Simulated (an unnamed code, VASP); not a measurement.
**One calculation of AgBr, two programs**

Contents of INCAR:

```
PREC = Accurate
ENCUT = 630
EDIFF = 1E-6
ISMEAR = -1
SIGMA = 0.02
LREAL = False
LASPH = True
NELM = 200
ALGO = Normal
ISIF = 2
LWAVE = False
LCHARG = True
MAGMOM = 0 0 0 0 0 0
LORBIT = 11
LSORBIT = True
GGA_COMPAT = False
LORBMOM = True
LMAXMIX = 4
GGA = PE
LVHAR = True
NBANDS = 38
```

KPOINTS

```
Automatic mesh
0
Gamma
  8 8 8
```

File POSCAR:

```
AgBr
1.0
    0.0000000000      2.8927339603      2.8927339603
    2.8927339603      0.0000000000      2.8927339603
    2.8927339603      2.8927339603      0.0000000000
Ag Br
1 1
Direct
    0.0000000000      0.0000000000      0.0000000000
    0.5000000000      0.5000000000      0.5000000000
```

Input for the unnamed code:

```yaml
crystal:
  lattice:
    - [0.0, 2.8927339603, 2.8927339603]
    - [2.8927339603, 0.0, 2.8927339603]
    - [2.8927339603, 2.8927339603, 0.0]
  atoms:
    - { symbol: Ag, position: [0.0, 0.0, 0.0] }
    - { symbol: Br, position: [0.5, 0.5, 0.5] }
kpoints:
  mp_grid: { grid: [8, 8, 8] }
  band_path:
    path:
      - [0.0, 0.0, 0.0]
      - [0.5, 0.0, 0.5]
      - [0.625, 0.25, 0.625]
      - [0.375, 0.375, 0.75]
      - [0.5, 0.5, 0.5]
      - [0.5, 0.25, 0.75]
      - [0.0, 0.0, 0.5]
    npoints: 1
hamiltonian:
  xc: pbe
scf:
  occupations: { method: fermi_dirac, width: 0.02 }
  n_extra_bands: 8
magnetization:
  noncollinear: true
  spin_orbit: true
output:
  forces: true
  stress: true
  eigenvalues: true
  write_density: true
  write_potential: true
  elf: true
  volumetric_format: npy
```

Alike in both runs: task single point; functional PBE; k mesh 8 × 8 × 8; occupations fermi-dirac, width 0.02 eV; non-collinear spin, spin-orbit coupling.

|  | VASP | unnamed code |
| --- | --- | --- |
| version | VASP 6.6.1 | unnamed code |
| potentials or method | VASP PAW PBE potentials, release 64 (Ag_sv_GW, Br) | plane waves, PAW |
| plane-wave cutoff (eV) | 630 | 420 |
| valence electrons in the cell | 26 | 26 |

|  | VASP | unnamed code | unnamed code less VASP |
| --- | --- | --- | --- |
| pressure (GPa) | 1.0 | 1.2 | +0.17 |

Time and hardware:

- unnamed code: 1.1 s of wall time on 4 threads of an AMD EPYC 9R45 (Zen 5), started by `dft run input.yaml --threads 4 --pin off --max-ram 7372MiB --backend cpu --events-out ev --progress --plain --runs-dir out`.

Each time is that of a single run on a shared host, so it is rough. A time includes anything else that the run computed. The unnamed code was a development build.
